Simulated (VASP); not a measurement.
**HfMoC2: single point with PBEsol**

Crystal: HfMoC2.

```
CELL_PARAMETERS angstrom
3.19142 0.00000 0.00000
0.00000 3.19142 0.00000
0.00000 0.00000 4.66457
ATOMIC_POSITIONS crystal
Hf 0.00000 0.00000 0.00000
Mo 0.50000 0.50000 0.50000
C 0.50000 0.50000 0.00000
C 0.00000 0.00000 0.50000
```

| Item | Value |
| --- | --- |
| Program | VASP 6.6.1 |
| Task | single point |
| Functional | PBEsol |
| Potentials or basis | VASP PAW PBE potentials, release 64 (Hf_pv, Mo_sv, C) |
| Cutoff | 600 eV |
| k mesh | 8 × 8 × 6 |
| Occupations | fermi-dirac, width 0.05 eV |
| Spin | no spin polarisation |

- Pressure: -17.6 GPa
- Band gap on the k mesh: zero (bands 16 and 17 overlap by 2.15 eV)

Stress tensor (GPa, compression positive):
```
-12.09   0.00   0.00
  0.00 -12.09   0.00
  0.00   0.00 -28.60
```

Levels at points of the mesh, in eV from the Fermi level:
| k point | band 14 | band 15 | band 16 | band 17 | band 18 | band 19 |
| --- | --- | --- | --- | --- | --- | --- |
| (0.00, 0.00, 0.00) | -1.00 | -1.00 | -0.48 | -0.29 | 0.06 | 0.21 |
| (0.50, 0.00, 0.00) | -3.78 | -3.46 | -0.27 | 0.95 | 2.28 | 2.67 |
| (0.50, 0.50, 0.00) | -1.21 | -1.11 | -0.96 | -0.96 | 0.94 | 1.46 |
| (0.00, 0.00, 0.50) | -1.78 | -1.41 | -1.41 | -1.27 | -0.21 | 1.88 |
| (0.50, 0.00, 0.50) | -4.09 | -3.97 | 0.88 | 1.09 | 1.73 | 4.43 |
| (0.50, 0.50, 0.50) | -3.86 | -3.86 | 0.83 | 0.83 | 1.47 | 2.67 |

Run time: 2.3 min on 1 thread of Intel(R) Xeon(R) Processor (Emerald Rapids) (shared host), peak memory 0.23 GiB.

Caveat: the stress differs along the axes, from -29 to -12 GPa; the PAW data sets were made with another functional, which shifts forces and pressure a little; spin-orbit coupling is left out, which moves the levels of the heavy elements.
